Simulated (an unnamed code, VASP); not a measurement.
## Ge: VASP beside the unnamed code

```xyz
8
Lattice="4.0042 0.0000 0.0000 -2.0021 3.4677 0.0000 0.0000 0.0000 13.1450" Properties=species:S:1:pos:R:3 pbc="T T T"
Ge    0.0000    0.0000    5.3475
Ge    0.0000    0.0000    7.7975
Ge    0.0000    0.0000   11.9200
Ge    0.0000    0.0000    1.2250
Ge    0.0000    2.3118    4.5237
Ge    2.0021    1.1559    8.6213
Ge    2.0021    1.1559   11.0963
Ge    0.0000    2.3118    2.0488
```

Alike in both runs: functional PBEsol; k mesh 12 × 12 × 4; occupations gaussian, width 0.1 eV; no spin polarisation.

The unnamed code relaxed the structure, and its values are those at the end. VASP's run is a single point on that final structure, the one shown.

|  | VASP | unnamed code |
| --- | --- | --- |
| version | VASP 6.6.1 | unnamed code |
| potentials or method | VASP PAW PBE potentials, release 64 (Ge_d) | scalar-relativistic, plane waves, PAW |
| plane-wave cutoff (eV) | 520 | 420 |
| valence electrons in the cell | 112 | 112 |

```csv
,VASP,unnamed code,unnamed code less VASP
pressure (GPa),-0.1,0.0,+0.10
```

VASP's potentials were made for PBE, not for PBEsol.

Run times:

|  | VASP | unnamed code |
| --- | --- | --- |
| wall time | not given | 56 s |
| run on | 1 core | 2 threads |
| processor | Intel Xeon Platinum 8275CL (Skylake/Cascade Lake) | Arm Neoverse V1 |
| launch command | `mpirun -np 1 vasp_std > vasp.out` | `dft run input.yaml --threads 2 --pin off --max-ram 5120MiB --backend cpu --events-out ev --progress --plain --runs-dir out` |

Each time is that of a single run on a shared host, so it is rough. The unnamed code's time covers its whole relaxation, of 2 steps. The unnamed code was a development build. These times show the scale of the cost.
